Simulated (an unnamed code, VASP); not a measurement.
Two plane-wave programs on Li5C

```xyz
6
Lattice="2.8470 0.0000 0.0000 -1.4235 2.4656 0.0000 0.0000 0.0000 13.3096" Properties=species:S:1:pos:R:3 pbc="T T T"
Li    1.4235    0.8219    1.3821
Li    0.0000    0.0000    4.1138
Li    1.4235    0.8219    6.6548
Li    0.0000    0.0000    9.1958
Li    1.4235    0.8219   11.9274
C     0.0000    0.0000    0.0000
```

Change from the starting cell: species swapped into the Li5Mg type (P-6m2, No. 187).

Alike in both runs: task relaxation of cell and atoms; functional PBE; k mesh 18 × 18 × 4; occupations gaussian, width 0.1 eV; no spin polarisation.

|  | VASP | unnamed code |
| --- | --- | --- |
| version | VASP 6.6.1 | unnamed code |
| potentials or method | VASP PAW PBE potentials, release 64 (Li_sv, C) | scalar-relativistic, plane waves, PAW |
| plane-wave cutoff (eV) | 600 | 420 |
| valence electrons in the cell | 19 | 19 |

```csv
,VASP,unnamed code,unnamed code less VASP
"gap on the k mesh at the Fermi level, each at its own relaxed structure (eV)",none,none,-
relaxed volume (Å³/atom),15.51,15.64,+0.131
relaxed length of the cell vector where the two differ most in proportion (Å),12.784,12.850,+0.0659
```

A gap of «none» marks a metal or a gap that the smearing closes.

Noted on VASP's run: the cutoff is under 1.25 times that of the potentials, so the pressure is a little rough.

Cost of the runs:

|  | VASP | unnamed code |
| --- | --- | --- |
| wall time | not given | 62 s |
| run on | 1 core | 1 thread |
| processor | Intel Xeon Platinum 8488C (Sapphire Rapids) | Intel Xeon Platinum 8488C (Sapphire Rapids) |
| launch command | `mpirun -np 1 vasp_std > vasp.out` | `dft run input.yaml --threads 1 --pin off --max-ram 2048MiB --backend cpu --events-out ev --progress --plain --runs-dir out` |

Each run was timed once on a host shared with other jobs, which can slow it. The unnamed code's time covers its whole relaxation, of 6 steps. The unnamed code was a development build.
